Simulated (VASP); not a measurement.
# Mg2HO2 in VASP: a series of runs, part 2 of 3

VASP 6.6.1. The steps go on from the part before.

## (3) Single point, PBE+D3(BJ)

Contents of INCAR:

```
PREC = Accurate
ENCUT = 520
EDIFF = 1E-6
ISMEAR = 0
SIGMA = 0.05
LREAL = False
LASPH = True
NELM = 120
ALGO = Normal
ISIF = 2
LWAVE = False
LCHARG = False
LDIPOL = True
IDIPOL = 3
DIPOL = 0.5 0.5 0.251
GGA = PE
IVDW = 12
NBANDS = 28
GGA_COMPAT = False
NELMDL = -8
```

Contents of KPOINTS:

```
Automatic mesh
0
Gamma
  6 6 1
```

Contents of POSCAR:

```
Mg2HO2
1.0
    6.5890342344      0.0000000000      0.0000000000
   -3.2945171172      5.7062710334      0.0000000000
    0.0000000000      0.0000000000     18.0000000000
Mg O H
4 4 2
Direct
    0.1666666667      0.3333333333      0.2222222222
    0.1666666667      0.8333333333      0.2222222222
    0.6666666667      0.3333333333      0.2222222222
    0.6666666667      0.8333333333      0.2222222222
    0.3333333333      0.1666666667      0.2222222222
    0.3333333333      0.6666666667      0.2222222222
    0.8333333333      0.1666666667      0.2222222222
    0.8333333333      0.6666666667      0.2222222222
    0.8396194390      0.8396177539      0.3666666667
    0.6603805610      0.6603822461      0.3666666667
```

Potentials or basis: VASP PAW PBE potentials, release 64 (Mg, O, H).

On the command line:

```sh
cat potpaw_PBE.64/Mg/POTCAR potpaw_PBE.64/O/POTCAR potpaw_PBE.64/H/POTCAR > POTCAR
mpirun -np 1 vasp_std > vasp.out
```

OUTCAR:

```text
PREC = Accurate
   ENCUT = 520
   EDIFF = 1E-6
   ISMEAR = 0
   LREAL = False
   LASPH = True
   NELM = 120
   ISIF = 2
   GGA = PE
   IVDW = 12
   NELMDL = -8
 IVDW          = 12

 ion  position               nearest neighbor table
   1  0.167  0.333  0.222-   5 1.90   7 1.90   6 1.90   3 3.29   3 3.29   2 3.29   2 3.29   4 3.29
                             4 3.29
   2  0.167  0.833  0.222-   6 1.90   8 1.90   5 1.90   4 3.29   4 3.29   3 3.29   1 3.29   1 3.29
                             3 3.29
   3  0.667  0.333  0.222-   7 1.90   5 1.90   8 1.90   1 3.29   1 3.29   2 3.29   4 3.29   4 3.29
                             2 3.29
   4  0.667  0.833  0.222-   8 1.90   6 1.90   7 1.90   2 3.29   2 3.29   1 3.29   3 3.29   3 3.29
                             1 3.29
   5  0.333  0.167  0.222-   1 1.90   3 1.90   2 1.90
   6  0.333  0.667  0.222-   2 1.90   4 1.90   1 1.90
   7  0.833  0.167  0.222-   3 1.90   1 1.90   4 1.90
   8  0.833  0.667  0.222-   4 1.90   2 1.90   3 1.90
   9  0.840  0.840  0.367-
  10  0.660  0.660  0.367-

  LATTYP: Found a hexagonal cell.
 ALAT       =     6.5890342344
 C/A-ratio  =     2.7318115766

  Lattice vectors:

 A1 = (   6.5890342344,   0.0000000000,   0.0000000000)
 A2 = (  -3.2945171172,   5.7062710334,   0.0000000000)
 A3 = (   0.0000000000,   0.0000000000,  18.0000000000)

Analysis of symmetry for initial positions (statically):
=====================================================================
 Subroutine PRICEL returns:
 Original cell was already a primitive cell.

 Routine SETGRP: Setting up the symmetry group for a
 hexagonal supercell.

 Subroutine GETGRP returns: Found  2 space group operations
 (whereof  1 operations were pure point group operations)
 out of a pool of 24 trial point group operations.

The static configuration has the point symmetry C_1 .
 The point group associated with its full space group is C_1h.

Analysis of symmetry for dynamics (positions and initial velocities):
=====================================================================
 Subroutine PRICEL returns:
 Original cell was already a primitive cell.

 Routine SETGRP: Setting up the symmetry group for a
 hexagonal supercell.

 Subroutine GETGRP returns: Found  2 space group operations
 (whereof  1 operations were pure point group operations)
 out of a pool of 24 trial point group operations.

The dynamic configuration has the point symmetry C_1 .
 The point group associated with its full space group is C_1h.

 Subroutine INISYM returns: Found  2 space group operations
 (whereof  1 operations are pure point group operations),
 and found     1 'primitive' translations

----------------------------------------------------------------------------------------

                                     Primitive cell

  volume of cell :     676.7787

  direct lattice vectors                    reciprocal lattice vectors
     6.589034234  0.000000000  0.000000000     0.151767310  0.087622897  0.000000000
    -3.294517117  5.706271033  0.000000000     0.000000000  0.175245794  0.000000000
     0.000000000  0.000000000 18.000000000     0.000000000  0.000000000  0.055555556

  length of vectors
     6.589034234  6.589034234 18.000000000     0.175245794  0.175245794  0.055555556

  position of ions in fractional coordinates (direct lattice)
     0.166666667  0.333333333  0.222222222
     0.166666667  0.833333333  0.222222222
     0.666666667  0.333333333  0.222222222
     0.666666667  0.833333333  0.222222222
     0.333333333  0.166666667  0.222222222
[... 71 lines left out ...]
   ICHARG =      2    charge: 1-file 2-atom 10-const
   ISPIN  =      1    spin polarized calculation?
   LNONCOLLINEAR =      F non collinear calculations
   LSORBIT =      F    spin-orbit coupling
   LASPH  =      T    aspherical Exc in radial PAW
   ENCUT  =  520.0 eV  38.22 Ry    6.18 a.u.  12.25 12.25 33.47*2*pi/ulx,y,z
   NELM   =    120;   NELMIN=  2; NELMDL= -8     # of ELM steps
   EDIFF  = 0.1E-05   stopping-criterion for ELM
   LREAL  =      F    real-space projection
   EDIFFG = 0.1E-04   stopping-criterion for IOM
   NSW    =      0    number of steps for IOM
   IBRION =     -1    ionic relax: 0-MD 1-quasi-New 2-CG
   NFREE  =      0    steps in history (QN), initial steepest desc. (CG)
   ISIF   =      2    stress and relaxation
   ISYM   =      2    0-nonsym 1-usesym 2-fastsym
   POTIM  = 0.5000    time-step for ionic-motion
   TEBEG  =    0.0;   TEEND  =   0.0 temperature during run
   PSTRESS=    0.0 pullay stress
   NELECT =      34.0000    total number of electrons
   NUPDOWN=      -1.0000    fix difference up-down
   EMIN   =  10.00;   EMAX   =-10.00  energy-range for DOS
   EFERMI =   0.00;   METHOD = LEGACY
   ISMEAR =     0;   SIGMA  =   0.05  broadening in eV -4-tet -1-fermi 0-gaus
   EFERMI_NEDOS =   21; number of points for ismear=-14 and -15
   IALGO  =     38    algorithm
   IMIX   =      4    mixing-type and parameters
     AMIX     =   0.40;   BMIX     =  1.00
     AMIX_MAG =   1.60;   BMIX_MAG =  1.00
  volume/ion in A,a.u.               =      67.68       456.71
  Fermi-wavevector in a.u.,A,eV,Ry     =   0.604068  1.141522  4.964735  0.364898
  Thomas-Fermi vector in A             =   1.657283
   LORBIT       =      0    0 simple, 1 ext, 2 COOP (PROOUT), +10 PAW based schemes
   GGA     = PE    functional components
   LHFCALC =     F    Hartree Fock is set to
   AEXX    =    0.0000 exact exchange contribution
   IVDW    =    12    specifies the selected vdW correction
   LEPSILON=     F    determine dielectric tensor
   LRPA    =     F    only Hartree local field effects (RPA)
 non-spin polarized calculation
 Gauss-broadening in eV      SIGMA  =   0.05
  energy-cutoff  :      520.00
  volume of cell :      676.78
 maximum number of plane-waves:     18271
 NGX is ok and might be reduce to    50
   NGX = 25   NGY = 25   NGZ = 67

 dipolmoment           0.000000      0.000000     -0.009049 electrons x Angstroem

 number of electron      34.0000008 magnetization

 dipolmoment           0.000000      0.000000      0.001437 electrons x Angstroem

 Free energy of the ion-electron system (eV)
  ---------------------------------------------------
  ext. energy  EPLUGINS =         0.00000000
  ---------------------------------------------------
  free energy    TOTEN  =       -49.17767841 eV

  energy without entropy =      -49.17767841  energy(sigma->0) =      -49.17767841

 E-fermi :  -4.3371     XC(G=0):  -2.3236

 val. band max:       -4.5560595912   @ k =   0.3333   0.3333   0.0000
 cond. band min:      -1.1735786560   @ k =   0.3333   0.1667   0.0000
 fundamental gap:      3.3824809352
 Fermi energy:        -4.3370625430

 k-point     1 :       0.0000    0.0000    0.0000
  band No.  band energies     occupation
      1     -19.9275      2.00000
      2     -19.5424      2.00000
      3     -19.5170      2.00000
      4     -19.4731      2.00000
      5      -8.1243      2.00000
      6      -6.9127      2.00000
[... 392 lines left out ...]
     27       2.5397      0.00000
     28       2.9762      0.00000

------------------------ aborting loop because EDIFF is reached ----------------------------------------

 vacuum level on the upper side and lower side of the slab       (xc-potential included)        -0.072        -0.038

 Edisp (eV)   -0.75460

 E8    (eV) :    -0.2996

  FORCE on cell =-STRESS in cart. coord.  units (eV):
  Direction    XX          YY          ZZ          XY          YZ          ZX
  --------------------------------------------------------------------------------------
  -------------------------------------------------------------------------------------
  Total      -1.54207    -4.31801     0.15764    -2.40404     0.16680    -0.28891
  in kB      -3.65062   -10.22227     0.37320    -5.69122     0.39488    -0.68396
  external pressure =       -4.50 kB  Pullay stress =        0.00 kB

 VOLUME and BASIS-vectors are now :
 -----------------------------------------------------------------------------
  energy-cutoff  :      520.00
  volume of cell :      676.78
      direct lattice vectors                 reciprocal lattice vectors
     6.589034234  0.000000000  0.000000000     0.151767310  0.087622897  0.000000000
    -3.294517117  5.706271033  0.000000000     0.000000000  0.175245794  0.000000000
     0.000000000  0.000000000 18.000000000     0.000000000  0.000000000  0.055555556

 POSITION                                       TOTAL-FORCE (eV/Angst)
 -----------------------------------------------------------------------------------
      0.00000      1.90209      4.00000        -0.025726      0.014853     -0.029581
     -1.64726      4.75523      4.00000        -0.015715     -0.048916     -0.029370
      3.29452      1.90209      4.00000         0.034505      0.038068     -0.029370
      1.64726      4.75523      4.00000         0.033108     -0.019115      0.107718
      1.64726      0.95105      4.00000        -0.011580      0.006686      0.055457
     -0.00000      3.80418      4.00000         0.003191     -0.016019      0.010218
      4.94178      0.95105      4.00000         0.015468      0.005246      0.010218
      3.29452      3.80418      4.00000         0.077910     -0.044982     -0.199008
      2.76615      4.79109      6.60000        -2.347520     -3.937666      0.051859
      2.17563      3.76832      6.60000         2.236359      4.001846      0.051859
 -----------------------------------------------------------------------------------
    total drift:                               -0.008281     -0.014266     -0.001895

  FREE ENERGIE OF THE ION-ELECTRON SYSTEM (eV)
  ---------------------------------------------------
  free  energy   TOTEN  =       -49.9322795827 eV

  energy  without entropy=      -49.9322795827  energy(sigma->0) =      -49.93227958

 vacuum level on the upper side and lower side of the slab         0.946         0.954
```

Wall time 13 min (1 thread of Oxide Virtual Turin-like, shared host); peak memory 0.77 GiB.

What came out:

| Item | Value |
| --- | --- |
| Free energy | -49.9323 eV |
| Largest force | 4.585 eV/Å |
| Band gap on the k mesh | 3.38 eV (least direct gap 3.41 eV) |
| Dispersion energy per atom | -0.075 eV |

Forces in eV/Å, atoms in the order of the input:
```
Mg  -0.026  0.015 -0.030
Mg  -0.016 -0.049 -0.029
Mg   0.035  0.038 -0.029
Mg   0.033 -0.019  0.108
O   -0.012  0.007  0.055
O    0.003 -0.016  0.010
O    0.015  0.005  0.010
O    0.078 -0.045 -0.199
H   -2.348 -3.938  0.052
H    2.236  4.002  0.052
```

## (4) Single point, PBE+D3(BJ)

Edit INCAR of step 3 so:

```diff
@@ -14,3 +14,3 @@
 IDIPOL = 3
-DIPOL = 0.5 0.5 0.251
+DIPOL = 0.5 0.5 0.262
 GGA = PE
```

Contents of KPOINTS:

```
regular mesh
0
Gamma
  6 6 1
```

Edit POSCAR of step 3 so:

```diff
@@ -16,3 +16,3 @@
     0.8333333333      0.6666666667      0.2222222222
-    0.8396194390      0.8396177539      0.3666666667
-    0.6603805610      0.6603822461      0.3666666667
+    0.8396194390      0.8396177539      0.4222222222
+    0.6603805610      0.6603822461      0.4222222222
```

On the command line:

```sh
cat potpaw_PBE.64/Mg/POTCAR potpaw_PBE.64/O/POTCAR potpaw_PBE.64/H/POTCAR > POTCAR
mpirun -np 1 vasp_std > vasp.out
```

Run time: 11 min. Hardware: 1 thread of Oxide Virtual Turin-like, shared host; peak memory 0.79 GiB.

The run converged. Its results:

```
Free energy                : -49.9209 eV
Largest force              : 4.661 eV/Å
Band gap on the k mesh     : 3.45 eV (least direct gap 3.51 eV)
Dispersion energy per atom : -0.070 eV
```

Forces in eV/Å, atoms in the order of the input:
```
Mg  -0.008  0.005 -0.010
Mg  -0.012 -0.017  0.005
Mg   0.009  0.019  0.005
Mg   0.015 -0.009  0.047
O   -0.004  0.002  0.020
O   -0.001 -0.005  0.003
O    0.004  0.003  0.003
O    0.007 -0.004 -0.026
H   -2.335 -4.034 -0.024
H    2.325  4.039 -0.024
```

Levels at points of the mesh, in eV from the valence-band top:
```
           k point  band 15  band 16  band 17  band 18  band 19  band 20
(0.00, 0.00, 0.00)    -0.12    -0.11    -0.09     3.45     3.93     5.15
(0.50, 0.00, 0.00)    -0.44    -0.13    -0.11     3.48     5.00     5.09
(0.50, 0.50, 0.00)    -0.44    -0.12    -0.11     3.85     4.75     4.98
```

## (5) Single point, PBE+D3(BJ)

Contents of INCAR:

```
SYSTEM = Mg2HO2
ALGO = Normal
DIPOL = 0.5 0.5 0.238
EDIFF = 1E-6
ENCUT = 520
GGA = PE
GGA_COMPAT = .False.
IDIPOL = 3
ISIF = 2
ISMEAR = 0
IVDW = 12
LASPH = .True.
LCHARG = .True.
LDIPOL = .True.
LELF = .True.
LREAL = .False.
LVACPOTAV = .True.
LVHAR = .True.
LWAVE = .False.
NBANDS = 28
NELM = 120
NELMDL = -8
PREC = Accurate
SIGMA = 0.05
```

Contents of KPOINTS:

```
k-points
0
Gamma
  6 6 1
  0 0 0
```

Edit POSCAR of step 4 so:

```diff
@@ -16,3 +16,3 @@
     0.8333333333      0.6666666667      0.2222222222
-    0.8396194390      0.8396177539      0.4222222222
-    0.6603805610      0.6603822461      0.4222222222
+    0.9196015632      0.9195983742      0.3005555556
+    0.5803984368      0.5804016258      0.3005555556
```

On the command line:

```sh
cat potpaw_PBE.64/Mg/POTCAR potpaw_PBE.64/O/POTCAR potpaw_PBE.64/H/POTCAR > POTCAR
mpirun -np 1 vasp_std > vasp.out
```

It took 16 min on 1 thread of Oxide Virtual Turin-like, shared host; peak memory 0.77 GiB.

Results (log left out):

```yaml
Free_energy: -46.5583 eV
Largest_force: 1.015 eV/Å
Band_gap_on_the_k_mesh: 0.28 eV (least direct gap 0.39 eV)
Dispersion_energy_per_atom: -0.076 eV
```

Forces in eV/Å, atoms in the order of the input:
```
Mg   0.113 -0.065  0.345
Mg   0.214  0.166  0.235
Mg  -0.037 -0.268  0.235
Mg  -0.316  0.182  0.212
O    0.082 -0.047 -0.292
O   -0.111 -0.039 -0.323
O   -0.022  0.115 -0.323
O    0.340 -0.196 -0.936
H   -0.432 -0.445  0.424
H    0.169  0.597  0.424
```

Levels at points of the mesh, in eV from the valence-band top:
| k point | band 14 | band 15 | band 16 | band 17 | band 18 | band 19 | band 20 | band 21 |
| --- | --- | --- | --- | --- | --- | --- | --- | --- |
| (0.00, 0.00, 0.00) | -1.94 | -1.79 | -1.66 | -0.51 | 0.28 | 2.78 | 4.23 | 4.49 |
| (0.50, 0.00, 0.00) | -2.01 | -1.85 | -1.70 | -0.06 | 0.36 | 3.73 | 3.84 | 4.97 |
| (0.50, 0.50, 0.00) | -2.02 | -1.80 | -1.78 | -0.03 | 0.43 | 3.44 | 3.90 | 4.61 |

[end of part 2 of 3]
